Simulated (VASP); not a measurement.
A run of VASP 6.6.1 is set up as follows.

File INCAR:

```
PREC = Accurate
ENCUT = 400
EDIFF = 1E-6
ISMEAR = 0
SIGMA = 0.02
LREAL = F
LASPH = T
NELM = 120
ALGO = Normal
ISIF = 2
LWAVE = F
LCHARG = F
LDIPOL = T
IDIPOL = 3
DIPOL = 0.5 0.5 0.500
GGA = PE
IVDW = 12
NBANDS = 11
GGA_COMPAT = F
NELMDL = -8
```

KPOINTS

```
Automatic mesh
0
Gamma
  9 9 1
```

The input POSCAR:

```
AlAs
1.0
    4.2810000000      0.0000000000      0.0000000000
   -2.1405000000      3.7074547536      0.0000000000
    0.0000000000      0.0000000000     28.0000000000
Al As
1 1
Direct
    0.3333333333      0.6666666667      0.5051071429
    0.6666666667      0.3333333333      0.4948928571
```

Potentials or basis: VASP PAW PBE potentials, release 64 (Al, As).

The run is started by

```console
$ cat potpaw_PBE.64/Al/POTCAR potpaw_PBE.64/As/POTCAR > POTCAR
$ mpirun -np 1 vasp_std > vasp.out
```

Problem. Estimate the band gap on the k mesh.

Solution. 0.45 eV (least direct gap 1.40 eV).

Problem. Predict the dispersion energy per atom.

Solution. -0.115 eV.

Problem. Estimate the largest force.

Solution. 0.010 eV/Å.

Forces in eV/Å, atoms in the order of the input:
```
Al   0.000  0.000 -0.010
As   0.000  0.000  0.010
```

Caveat: semilocal functionals underestimate gaps, and a narrow one can read as zero.

The PBE+D3(BJ) single point behind this (2 atoms in its input) took 68 s on one MPI rank of Intel Xeon 8481C. The host was shared with other jobs, which can slow a run.
